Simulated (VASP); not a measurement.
# Ge5CN8 (Pm) in VASP: notebook

The runs below take Ge5CN8 through single point, with PBE.

Program: VASP 6.6.1. These are calculated values, not measurements. Logs are shortened: lines on timing, memory, paths and dates and some standing lists are left out, and cuts for length are marked.

## 1. The cell of the first run

It takes space group Pm (No. 6, monoclinic). Conventional cell: a = 7.652 Å, b = 3.023 Å, c = 7.771 Å, α = 90.00°, β = 118.67°, γ = 90.00°. Ge (site symmetry m) has 4 N at 1.79 to 1.85 Å within 2.4 Å. Ge (site symmetry m) has 4 N at 1.80 to 1.82 Å within 2.4 Å. Ge (site symmetry m) has 4 N at 1.83 to 1.87 Å within 2.4 Å. Ge (site symmetry m) has 4 N at 1.79 to 1.85 Å within 2.4 Å. Within 2.5 Å of Ge (site symmetry m) lie 4 N at 1.85 to 1.86 Å. C (site symmetry m) has 4 N at 1.41 to 1.78 Å within 1.9 Å. N (site symmetry m) has 1 C at 1.41 Å and 2 Ge at 1.85 Å within 1.9 Å. Within 2.4 Å of N (site symmetry m) lie 3 Ge at 1.80 to 1.86 Å.

## 2. Single point, PBE

Input file INCAR:

```
  ALGO = Normal
  EDIFF = 1E-7
  ENCUT = 520
  GGA = PE
  ISIF = 2
  ISMEAR = -1
  LASPH = True
  LCHARG = True
  LELF = True
  LREAL = False
  LVHAR = True
  LWAVE = False
  NBANDS = 70
  NELM = 100
  PREC = Accurate
  SIGMA = 0.02
```

Input file KPOINTS:

```
k-points
0
Gamma
  4 8 4
```

Input file POSCAR:

```
Ge5CN8
1.0
    7.8668850604      0.0000000000      0.0683710353
    0.0000000000      3.0227091958      0.0000000000
   -3.8745874299      0.0000000000      6.5987670108
Ge C N
5 1 8
Direct
    0.5838905574      0.5000000000      0.8332086093
    0.8278334386      0.0000000000      0.2416922924
    0.7950577153      0.0000000000      0.6203736094
    0.2271399231      0.5000000000      0.4033122828
    0.3992390401      0.0000000000      0.1500699200
    0.1988532222      0.5000000000      0.7704766730
    0.3139377238      0.5000000000      0.6768797068
    0.6629280971      0.0000000000      0.3406864632
    0.7203799426      0.5000000000      0.6991405098
    0.6385744454      0.0000000000      0.9772157924
    0.0599665147      0.0000000000      0.6911711837
    0.9646389821      0.5000000000      0.2764530931
    0.3069871123      0.0000000000      0.3319673107
    0.3005732854      0.5000000000     -0.0126474467
```

Potentials or basis: VASP PAW PBE potentials, release 64 (Ge_d, C, N).

Run with:

```sh
$ cat potpaw_PBE.64/Ge_d/POTCAR potpaw_PBE.64/C/POTCAR potpaw_PBE.64/N/POTCAR > POTCAR
$ mpirun -np 1 vasp_std > vasp.out
```

OUTCAR:

```text
EDIFF = 1E-7
   ENCUT = 520
   GGA = PE
   ISIF = 2
   ISMEAR = -1
   LASPH = True
   LREAL = False
   NELM = 100
   PREC = Accurate

 ion  position               nearest neighbor table
   1  0.584  0.500  0.833-  10 1.79  10 1.79   9 1.82   7 1.85
   2  0.828  0.000  0.242-  12 1.80  12 1.80   8 1.80  10 1.82
   3  0.795  0.000  0.620-   9 1.83   9 1.83   8 1.86  11 1.87
   4  0.227  0.500  0.403-  12 1.79  13 1.82  13 1.82   7 1.85
   5  0.399  0.000  0.150-   8 1.85  13 1.86  14 1.86  14 1.86
   6  0.199  0.500  0.770-   7 1.41  14 1.44  11 1.78  11 1.78
   7  0.314  0.500  0.677-   6 1.41   1 1.85   4 1.85
   8  0.663  0.000  0.341-   2 1.80   5 1.85   3 1.86
   9  0.720  0.500  0.699-   1 1.82   3 1.83   3 1.83
  10  0.639  0.000  0.977-   1 1.79   1 1.79   2 1.82
  11  0.060  0.000  0.691-   6 1.78   6 1.78   3 1.87
  12  0.965  0.500  0.276-   4 1.79   2 1.80   2 1.80
  13  0.307  0.000  0.332-   4 1.82   4 1.82   5 1.86
  14  0.301  0.500  0.987-   6 1.44   5 1.86   5 1.86

  LATTYP: Found a simple monoclinic cell.
 ALAT       =     7.6521992796
 B/A-ratio  =     0.3950118241
 C/A-ratio  =     1.0155311731
 COS(beta)  =    -0.4797123813

  Lattice vectors:

 A1 = (  -3.8745874299,   0.0000000000,   6.5987670108)
 A2 = (   0.0000000000,   3.0227091958,   0.0000000000)
 A3 = (  -3.9922976305,   0.0000000000,  -6.6671380461)

Analysis of symmetry for initial positions (statically):
=====================================================================
 Subroutine PRICEL returns:
 Original cell was already a primitive cell.

 Routine SETGRP: Setting up the symmetry group for a
 simple monoclinic supercell.

 Subroutine GETGRP returns: Found  2 space group operations
 (whereof  2 operations were pure point group operations)
 out of a pool of  4 trial point group operations.

The static configuration has the point symmetry C_1h.

Analysis of symmetry for dynamics (positions and initial velocities):
=====================================================================
 Subroutine PRICEL returns:
 Original cell was already a primitive cell.

 Routine SETGRP: Setting up the symmetry group for a
 simple monoclinic supercell.

 Subroutine GETGRP returns: Found  2 space group operations
 (whereof  2 operations were pure point group operations)
[... 136 lines left out ...]
   PSTRESS=    0.0 pullay stress
   NELECT =     114.0000    total number of electrons
   NUPDOWN=      -1.0000    fix difference up-down
   EMIN   =  10.00;   EMAX   =-10.00  energy-range for DOS
   EFERMI =   0.00;   METHOD = LEGACY
   ISMEAR =    -1;   SIGMA  =   0.02  broadening in eV -4-tet -1-fermi 0-gaus
   EFERMI_NEDOS =   21; number of points for ismear=-14 and -15
   IALGO  =     38    algorithm
   IMIX   =      4    mixing-type and parameters
     AMIX     =   0.40;   BMIX     =  1.00
     AMIX_MAG =   1.60;   BMIX_MAG =  1.00
  volume/ion in A,a.u.               =      11.27        76.02
  Fermi-wavevector in a.u.,A,eV,Ry     =   1.469216  2.776415 29.369469  2.158595
  Thomas-Fermi vector in A             =   2.584620
   LORBIT       =      0    0 simple, 1 ext, 2 COOP (PROOUT), +10 PAW based schemes
   GGA     = PE    functional components
   LHFCALC =     F    Hartree Fock is set to
   AEXX    =    0.0000 exact exchange contribution
   IVDW    =     0    specifies the selected vdW correction
   LEPSILON=     F    determine dielectric tensor
   LRPA    =     F    only Hartree local field effects (RPA)
 non-spin polarized calculation
  energy-cutoff  :      520.00
  volume of cell :      157.71
 maximum number of plane-waves:      4280
 NGX is ok and might be reduce to    60
   NGX = 29   NGY = 11   NGZ = 29

 number of electron     113.9999959 magnetization

 Free energy of the ion-electron system (eV)
  ---------------------------------------------------
  ext. energy  EPLUGINS =         0.00000000
  ---------------------------------------------------
  free energy    TOTEN  =       -95.09397576 eV

  energy without entropy =      -95.09397576  energy(sigma->0) =      -95.09397576

 E-fermi :   6.0721     XC(G=0): -11.0960

 val. band max:        5.5755146196   @ k =   0.0000   0.1250   0.0000
 cond. band min:       6.7890074323   @ k =   0.0000   0.0000   0.0000
 fundamental gap:      1.2134928127
 Fermi energy:         6.0720896501

 k-point     1 :       0.0000    0.0000    0.0000
  band No.  band energies     occupation
      1     -19.4124      2.00000
      2     -19.2773      2.00000
      3     -19.2557      2.00000
      4     -19.1969      2.00000
      5     -19.1933      2.00000
      6     -19.1567      2.00000
[... 1717 lines left out ...]
     68      12.7694      0.00000
     69      13.1335      0.00000

 [... further k-points ...]

 [bands above 69 left out]

------------------------ aborting loop because EDIFF is reached ----------------------------------------

  FORCE on cell =-STRESS in cart. coord.  units (eV):
  Direction    XX          YY          ZZ          XY          YZ          ZX
  --------------------------------------------------------------------------------------
  -------------------------------------------------------------------------------------
  Total        5.7692981      5.9264089      5.5324169      0.0000000      0.0000000     -0.0695361
  in kB       58.6085527     60.2045928     56.2021475      0.0000000      0.0000000     -0.7063957
  external PRESSURE =      58.3384310 kB  Pullay stress =       0.0000000 kB

 VOLUME and BASIS-vectors are now :
 -----------------------------------------------------------------------------
  energy-cutoff  :      520.00
  volume of cell :      157.71
      direct lattice vectors                 reciprocal lattice vectors
     7.866885060  0.000000000  0.068371035     0.126469730  0.000000000  0.074259029
     0.000000000  3.022709196  0.000000000     0.000000000  0.330829046  0.000000000
    -3.874587430  0.000000000  6.598767011    -0.001310376  0.000000000  0.150774051

 POSITION                                       TOTAL-FORCE (eV/Angst)
 -----------------------------------------------------------------------------------
      1.36506      1.51135      5.53807         0.057590      0.000000     -0.053002
      5.57601      0.00000      1.65147         0.069029      0.000000      0.154525
      3.85094      0.00000      4.14806         0.010199      0.000000      0.073701
      0.22421      1.51135      2.67689         0.056978      0.000000      0.005569
      2.55931      0.00000      1.01757         0.071690      0.000000     -0.050869
     -1.42092      1.51135      5.09779        -0.156165      0.000000     -0.036020
     -0.15292      1.51135      4.48804        -0.171359      0.000000      0.058690
      3.89516      0.00000      2.29344        -0.092558      0.000000      0.033058
      2.95827      1.51135      4.66272        -0.024971      0.000000      0.044429
      1.23728      0.00000      6.49208        -0.127414      0.000000      0.050204
     -2.20625      0.00000      4.56498         0.242506      0.000000      0.047556
      6.51756      1.51135      1.89020         0.074859      0.000000     -0.108327
      1.12880      0.00000      2.21156         0.076048      0.000000      0.016182
     -1.46101      1.51135      6.53586        -0.086430      0.000000     -0.235697
 -----------------------------------------------------------------------------------
    total drift:                               -0.000803     -0.000000      0.000171

  FREE ENERGIE OF THE ION-ELECTRON SYSTEM (eV)
  ---------------------------------------------------
  free  energy   TOTEN  =       -95.0939757642 eV

  energy  without entropy=      -95.0939757642  energy(sigma->0) =      -95.09397576
```

stdout:

```text
POSCAR found type information on POSCAR GeC N
 POSCAR found :  3 types and      14 ions
 scaLAPACK will be used
 LDA part: xc-table for (Slater+PW92), standard interpolation
 POSCAR, INCAR and KPOINTS ok, starting setup
 FFT: planning ... GRIDC
 FFT: planning ... GRID_SOFT
 FFT: planning ... GRID
 WAVECAR not read
 entering main loop
```

It took 11 min on 1 thread of Intel Xeon Platinum 8259CL at 2.50GHz (Skylake/Cascade Lake), shared host; peak memory 0.53 GiB.

Results:

```
Free energy            : -95.0940 eV
Pressure               : 5.8 GPa
Largest force          : 0.251 eV/Å
Band gap on the k mesh : 1.21 eV (least direct gap 1.38 eV)
```

Forces on the atoms (eV/Å):
```
Ge   0.058  0.000 -0.053
Ge   0.069  0.000  0.155
Ge   0.010  0.000  0.074
Ge   0.057  0.000  0.006
Ge   0.072  0.000 -0.051
C   -0.156  0.000 -0.036
N   -0.171  0.000  0.059
N   -0.093  0.000  0.033
N   -0.025  0.000  0.044
N   -0.127  0.000  0.050
N    0.243  0.000  0.048
N    0.075  0.000 -0.108
N    0.076  0.000  0.016
N   -0.086  0.000 -0.236
```

Levels at points of the mesh, in eV from the valence-band top:
```csv
k point,band 53,band 54,band 55,band 56,band 57,band 58,band 59,band 60,band 61,band 62
"(0.00, 0.00, 0.00)",-1.00,-0.84,-0.37,-0.25,-0.16,1.21,2.61,3.64,3.83,4.03
"(0.50, 0.00, 0.00)",-1.49,-0.80,-0.59,-0.30,-0.17,1.69,3.39,3.66,3.97,4.30
"(0.00, 0.50, 0.00)",-1.59,-1.45,-1.39,-1.33,-0.80,3.58,3.66,4.45,4.47,5.58
"(0.50, 0.50, 0.00)",-1.86,-1.37,-1.36,-1.18,-0.55,3.02,3.49,4.68,4.96,5.57
"(0.00, 0.00, 0.50)",-1.31,-1.25,-0.38,-0.35,-0.15,1.46,3.44,3.89,4.09,4.22
"(0.50, 0.00, 0.50)",-1.41,-1.16,-0.32,-0.32,-0.17,1.57,3.26,3.85,4.06,4.18
"(0.00, 0.50, 0.50)",-1.71,-1.51,-1.31,-1.05,-0.56,3.25,3.65,4.85,4.87,5.26
"(0.50, 0.50, 0.50)",-1.77,-1.30,-1.14,-1.07,-0.81,3.31,4.24,4.38,4.72,5.34
```

Caveat: the cell stands under pressure.

## 3. Single point, PBE

This run uses another cell than the first one, of 11.56 Å³/atom.

Input file INCAR:

```
ALGO     = Normal         # electronic algorithm
EDIFF    = 1E-7           # SCF threshold, eV
ENCUT    = 520            # plane-wave cutoff, eV
GGA      = PE             # functional
ISIF     = 2              # what is computed and relaxed
ISMEAR   = -1             # smearing method
LASPH    = T              # aspherical terms in the spheres
LCHARG   = F              # write CHGCAR
LREAL    = F              # projectors in reciprocal space
LWAVE    = F              # write WAVECAR
NBANDS   = 70             # bands
NELM     = 60             # most SCF steps
PREC     = Accurate       # precision mode
SIGMA    = 0.02           # smearing width, eV
```

KPOINTS is that of step 2.

Input file POSCAR:

```
Ge5CN8
1.0
    7.9625177380      0.0000000000      0.0774188068
    0.0000000000      3.0572745420      0.0000000000
   -3.9142122103      0.0000000000      6.6117923847
Ge C N
5 1 8
Direct
    0.5832211183      0.5000000000      0.8366073012
    0.8312884046      0.0000000000      0.2474450516
    0.7973542643      0.0000000000      0.6263266723
    0.2270887569      0.5000000000      0.3996266147
    0.4016346984      0.0000000000      0.1471548947
    0.1989599393      0.5000000000      0.7678586631
    0.3128613777      0.5000000000      0.6757816673
    0.6646689279      0.0000000000      0.3446788684
    0.7263005726      0.5000000000      0.7094169292
    0.6308202418      0.0000000000      0.9819076176
    0.0581733011      0.0000000000      0.6812815449
    0.9638741791      0.5000000000      0.2669291667
    0.3099270480      0.0000000000      0.3318497537
    0.2938271700      0.5000000000     -0.0168647454
```

Potentials or basis: VASP PAW PBE potentials, release 64 (Ge_d, C, N).

Run with:

```sh
$ cat potpaw_PBE.64/Ge_d/POTCAR potpaw_PBE.64/C/POTCAR potpaw_PBE.64/N/POTCAR > POTCAR
$ mpirun -np 1 vasp_std > vasp.out
```

Wall time 9.8 min (1 thread of Intel Xeon Platinum 8488C (Sapphire Rapids), shared host); peak memory 0.54 GiB.

Results (log left out):

```
Free energy            : -95.1882 eV
Pressure               : -0.4 GPa
Largest force          : 0.087 eV/Å
Band gap on the k mesh : 1.13 eV (least direct gap 1.21 eV)
```

Forces in eV/Å, atoms in the order of the input:
```
Ge   0.003  0.000  0.015
Ge  -0.002  0.000 -0.013
Ge  -0.017  0.000 -0.006
Ge  -0.008  0.000 -0.016
Ge  -0.006  0.000  0.008
C   -0.046  0.000 -0.025
N    0.079  0.000 -0.038
N    0.022  0.000 -0.007
N   -0.003  0.000  0.000
N    0.021  0.000 -0.020
N   -0.020  0.000  0.002
N   -0.006  0.000  0.026
N   -0.024  0.000  0.004
N    0.006  0.000  0.070
```

Stress tensor (GPa, compression positive):
```
-0.42  0.00 -0.02
 0.00 -0.53  0.00
-0.02  0.00 -0.36
```

Levels at points of the mesh, in eV from the valence-band top:
| k point | band 53 | band 54 | band 55 | band 56 | band 57 | band 58 | band 59 | band 60 | band 61 | band 62 |
| --- | --- | --- | --- | --- | --- | --- | --- | --- | --- | --- |
| (0.00, 0.00, 0.00) | -0.92 | -0.74 | -0.29 | -0.22 | -0.08 | 1.13 | 2.42 | 3.41 | 3.62 | 3.85 |
| (0.50, 0.00, 0.00) | -1.39 | -0.80 | -0.49 | -0.20 | -0.10 | 1.72 | 3.17 | 3.39 | 3.75 | 4.07 |
| (0.00, 0.50, 0.00) | -1.47 | -1.27 | -1.27 | -1.20 | -0.84 | 3.43 | 3.67 | 4.36 | 4.39 | 5.25 |
| (0.50, 0.50, 0.00) | -1.70 | -1.26 | -1.24 | -1.10 | -0.56 | 2.83 | 3.35 | 4.53 | 4.85 | 5.48 |
| (0.00, 0.00, 0.50) | -1.19 | -1.17 | -0.36 | -0.26 | -0.07 | 1.48 | 3.17 | 3.72 | 3.87 | 3.94 |
| (0.50, 0.00, 0.50) | -1.30 | -1.10 | -0.23 | -0.22 | -0.11 | 1.52 | 3.07 | 3.68 | 3.80 | 4.06 |
| (0.00, 0.50, 0.50) | -1.59 | -1.44 | -1.21 | -0.92 | -0.60 | 3.07 | 3.63 | 4.71 | 4.72 | 5.17 |
| (0.50, 0.50, 0.50) | -1.64 | -1.19 | -1.03 | -0.99 | -0.76 | 3.22 | 4.06 | 4.29 | 4.66 | 5.03 |

A k mesh can miss the band edges.
